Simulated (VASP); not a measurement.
Here is a VASP 6.6.1 calculation.

INCAR

```
SYSTEM = C2F
  PREC = Accurate
  ENCUT = 520
  EDIFF = 1E-6
  ISMEAR = -1
  SIGMA = 0.05
  LREAL = .FALSE.
  LASPH = .TRUE.
  NELM = 120
  ALGO = Normal
  ISIF = 2
  LWAVE = .FALSE.
  LCHARG = .TRUE.
  GGA = PS
  LELF = .TRUE.
  LVHAR = .TRUE.
  NELECT = 59.0
  NBANDS = 42
  GGA_COMPAT = .FALSE.
  NELMDL = -8
```

File KPOINTS:

```
Automatic mesh
0
G
  4 3 1
  0 0 0
```

File POSCAR:

```
C2F
1.0
    1.7769010000     -1.7769010000      0.0000000000
    0.0000000000      0.0000000000      3.5538030000
  -13.6255070000    -13.6255070000      0.0000000000
C F
8 4
Direct
    0.9996980000      0.9768190000      0.3996170000
    0.9898070000      0.2602150000      0.6028360000
    0.0204920000      0.0083780000      0.5328730000
    0.0267580000      0.2468040000      0.4690410000
    0.4954640000      0.4769210000      0.5956330000
    0.5013160000      0.7643230000      0.5308020000
    0.5180860000      0.4967750000      0.4666060000
    0.4874510000      0.7380000000      0.4033570000
    0.0083870000      0.1804700000      0.3507120000
    0.0401970000      0.0348110000      0.6516830000
    0.4951320000      0.7171620000      0.6541770000
    0.4990910000      0.5474220000      0.3447100000
```

Potentials or basis: VASP PAW PBE potentials, release 64 (C, F).

Run with:

```bash
$ cat potpaw_PBE.64/C/POTCAR potpaw_PBE.64/F/POTCAR > POTCAR
$ mpirun -np 1 vasp_std > vasp.out
```

Q: What does it give for the largest force?

A: 10.973 eV/Å.

Forces on the atoms (eV/Å):
```
C    -5.775  -6.167  -1.205
C     5.781   2.908   0.060
C    -1.253   1.360  -0.405
C    -0.484   1.535  -0.270
C    -1.484  -0.054   4.693
C     0.327  -1.927  -2.483
C    -0.536  -0.406   0.275
C     0.737  -0.603  -1.377
F     5.366   5.869  -1.731
F    -5.609  -2.006   7.485
F     1.079  -2.068 -10.723
F     1.851   1.559   5.679
```

Caveat: the k points lie up to 0.63 Å⁻¹ apart, too coarse for converged energies and pressures of a metal; the cell carries a net charge on a neutralising background, which shifts energy and pressure; there is no dipole correction, which matters where the two faces differ; the PAW data sets were made with another functional, which shifts forces and pressure a little; an odd number of electrons without spin polarisation forces a metal; a magnetic or distorted state may lie lower.

The PBEsol single point behind this (12 atoms in its input) needed 86 s of wall time on one MPI rank of Intel Xeon 8481C. The host was shared, so the time is rough.
